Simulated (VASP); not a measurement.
A run of VASP 6.6.1:

The input INCAR:

```
PREC     = Accurate       # precision mode
ENCUT    = 400            # plane-wave cutoff, eV
EDIFF    = 1E-8           # SCF threshold, eV
ISMEAR   = -1             # smearing method
SIGMA    = 0.03           # smearing width, eV
LREAL    = F              # projectors in reciprocal space
LASPH    = T              # aspherical terms in the spheres
NELM     = 120            # most SCF steps
ALGO     = Normal         # electronic algorithm
ISIF     = 2              # what is computed and relaxed
LWAVE    = F              # write WAVECAR
LCHARG   = F              # write CHGCAR
LDIPOL   = T            
IDIPOL   = 3            
DIPOL    = 0.5 0.5 0.500
GGA      = PE             # functional
LEFG     = T            
NBANDS   = 12             # bands
GGA_COMPAT= F            
NELMDL   = -8
```

KPOINTS

```
regular mesh
0
Gamma
  15 15 1
```

Contents of POSCAR:

```
Zn
1.0
    2.5548326684      0.0000000000      0.0000000000
   -1.2774163342      2.2125499932      0.0000000000
    0.0000000000      0.0000000000     16.0000000000
Zn
1
Direct
    0.0000000000      0.0000000000      0.5000000000
```

Potentials or basis: VASP PAW PBE potentials, release 64 (Zn).

Command:

```sh
$ cat potpaw_PBE.64/Zn/POTCAR > POTCAR
$ mpirun -np 1 vasp_std > vasp.out
```

Hardware: 1 thread of Intel Xeon 8481C (shared host).

Task: How long does it take, and how much memory?

Result: Wall time 41 s on 1 thread of Intel Xeon 8481C, on a shared host, peak memory 0.18 GiB. Counts: scf iterations 23, k points 27.
